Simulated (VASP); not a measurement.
Set up this calculation in VASP 6.6.1, as the native input.

| Property | Result |
| --- | --- |
| Task | single point |
| Functional | r2SCAN |
| Potentials or basis | VASP PAW PBE potentials, release 64 (Si, Ge_d) |
| Cutoff | 520 eV |
| k mesh | 6 × 6 × 6 |
| Occupations | gaussian, width 0.05 eV |
| Spin | no spin polarisation |
| Dipole correction | no |
| Further INCAR settings | ALGO = Normal; EDIFF = 1e-07; NBANDS = 31 |

Si7Ge:

```
Si Ge
1.0
     5.46797    0.00000    0.00000
     0.00000    5.46797    0.00000
     0.00000    0.00000    5.46797
Si Ge
7 1
Direct
  0.25243 0.25243 0.29358
  0.00000 0.50000 0.54115
  0.50000 0.50000 0.04115
  0.50000 0.00000 0.54115
  0.74757 0.25243 0.78872
  0.74757 0.74757 0.29358
  0.25243 0.74757 0.78872
  0.00000 0.00000 0.00000
```

This cell differs from its parent crystal: all Si atoms moved +0.225 Å, as atom 1 along Cartesian [0 0 1].

These files were run (other wordings do the same):

POSCAR

```
Si7Ge
1.0
    5.4679684317      0.0000000000      0.0000000000
    0.0000000000      5.4679684317      0.0000000000
    0.0000000000      0.0000000000      5.4679684317
Si Ge
7 1
Direct
    0.2524307582      0.2524307582      0.2935794961
    0.0000000000      0.5000000000      0.5411487379
    0.5000000000      0.5000000000      0.0411487379
    0.5000000000      0.0000000000      0.5411487379
    0.7475692418      0.2524307582      0.7887179797
    0.7475692418      0.7475692418      0.2935794961
    0.2524307582      0.7475692418      0.7887179797
    0.0000000000      0.0000000000      0.0000000000
```

INCAR.step1

```
PREC = Accurate
ENCUT = 520
ISMEAR = 0
SIGMA = 0.05
LREAL = F
LASPH = T
NELM = 100
NBANDS = 31
GGA = PE
ALGO = Normal
EDIFF = 1E-4
LWAVE = T
LCHARG = F
```

INCAR.step2

```
PREC = Accurate
ENCUT = 520
EDIFF = 1E-7
ISMEAR = 0
SIGMA = 0.05
LREAL = F
LASPH = T
NELM = 100
ALGO = Normal
ISIF = 2
LWAVE = F
LCHARG = T
METAGGA = R2SCAN
LMIXTAU = T
LELF = T
LVHAR = T
NBANDS = 31
ISTART = 1
```

KPOINTS

```
Automatic mesh
0
Gamma
  6 6 6
```

Potentials or basis: VASP PAW PBE potentials, release 64 (Si, Ge_d).

Command:

```bash
$ cat potpaw_PBE.64/Si/POTCAR potpaw_PBE.64/Ge_d/POTCAR > POTCAR
$ cp INCAR.step1 INCAR
$ mpirun -np 1 vasp_std > vasp.out
$ cp INCAR.step2 INCAR
$ mpirun -np 1 vasp_std > vasp.out
```

It gave:

The pressure is 0.3 GPa. The largest force is 2.879 eV/Å. The band gap on the k mesh is 0.36 eV.

Caveat: the cell differs from its parent crystal (all Si atoms moved +0.225 Å, as atom 1 along Cartesian [0 0 1]); the PAW data sets were made with another functional, which shifts forces and pressure a little.

It took 20 min on 1 thread of Intel Xeon 8259CL, with other jobs on the host, peak memory 0.4 GiB.
